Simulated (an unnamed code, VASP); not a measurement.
BeS in VASP and in the unnamed code

The input POSCAR:

```
BeS
1.0
   -0.0876173026      2.4440611748      2.4440611748
    2.4440611748     -0.0876173026      2.4440611748
    2.4440611748      2.4440611748     -0.0876173026
Be S
1 1
Direct
   -0.0014494791     -0.0014494791     -0.0014494791
    0.2514494791      0.2514494791      0.2514494791
```

File INCAR.step1:

```
PREC = Accurate
ENCUT = 520
EDIFF = 1E-5
ISMEAR = 0
SIGMA = 0.01
LREAL = False
LASPH = True
NELM = 100
ALGO = Normal
ISIF = 2
LWAVE = True
NBANDS = 11
GGA = PE
```

Contents of INCAR.step2:

```
PREC = Accurate
ENCUT = 520
EDIFF = 1E-6
ISMEAR = 0
SIGMA = 0.01
LREAL = False
LASPH = True
NELM = 100
ALGO = Normal
ISIF = 2
LWAVE = False
LCHARG = True
GGA = PE
LHFCALC = True
HFSCREEN = 0.2079
PRECFOCK = Normal
LELF = True
LVHAR = True
NBANDS = 11
ISTART = 1
```

Contents of KPOINTS:

```
Automatic mesh
0
Gamma
  6 6 6
```

Input for the unnamed code:

```yaml
crystal:
  lattice:
    - [-0.0876173026, 2.4440611748, 2.4440611748]
    - [2.4440611748, -0.0876173026, 2.4440611748]
    - [2.4440611748, 2.4440611748, -0.0876173026]
  atoms:
    - { symbol: Be, position: [-0.0014494791, -0.0014494791, -0.0014494791] }
    - { symbol: S, position: [0.2514494791, 0.2514494791, 0.2514494791] }
kpoints:
  mp_grid: { grid: [6, 6, 6] }
  band_path:
    path:
      - [0.0, 0.0, 0.0]
      - [-0.5, -0.5, 0.0]
      - [-0.375, -0.375, 0.25]
      - [-0.375, 0.0, 0.375]
      - [0.0, 0.0, 0.5]
      - [-0.5, -0.25, 0.25]
      - [-0.0375, 0.0, 0.0375]
    npoints: 1
hamiltonian:
  xc: hse06
scf:
  occupations: { method: fixed }
  n_extra_bands: 4
output:
  forces: true
  stress: true
  eigenvalues: true
  write_density: true
  write_potential: true
  elf: true
  volumetric_format: npy
```

Change from the starting cell: epitaxial_111 strain +4.0%.

Alike in both runs: task single point; functional HSE06; k mesh 6 × 6 × 6; no spin polarisation.

```csv
,VASP,unnamed code
version,VASP 6.6.1,unnamed code
potentials or method,"VASP PAW PBE potentials, release 64 (Be, S)","plane waves, PAW"
plane-wave cutoff (eV),520,420
occupations,"gaussian, width 0.01 eV",fixed
valence electrons in the cell,8,8
```

VASP gave:

- gap on the k mesh at the Fermi level (eV): 3.99
- pressure (GPa): -6.3
- traceless stress, the component that is largest in VASP (GPa): 2.67

Task: Which values does the unnamed code return?

Result: gap on the k mesh at the Fermi level (eV): 3.99; pressure (GPa): -6.2; traceless stress, the component that is largest in VASP (GPa): 2.67.

The unnamed code's warnings: stress exchange threshold loose, stress scf threshold loose.

How long it took:

- unnamed code: 56 s of wall time on 2 threads (processor not recorded), started by `dft run input.yaml --threads 2 --pin off --max-ram 2211MiB --backend cpu --events-out ev --progress --plain --runs-dir out`.

Each run was timed once on a shared host, so it is rough. A run may also have computed things that aren't shown. The unnamed code was a development build. These times show the scale of the cost.
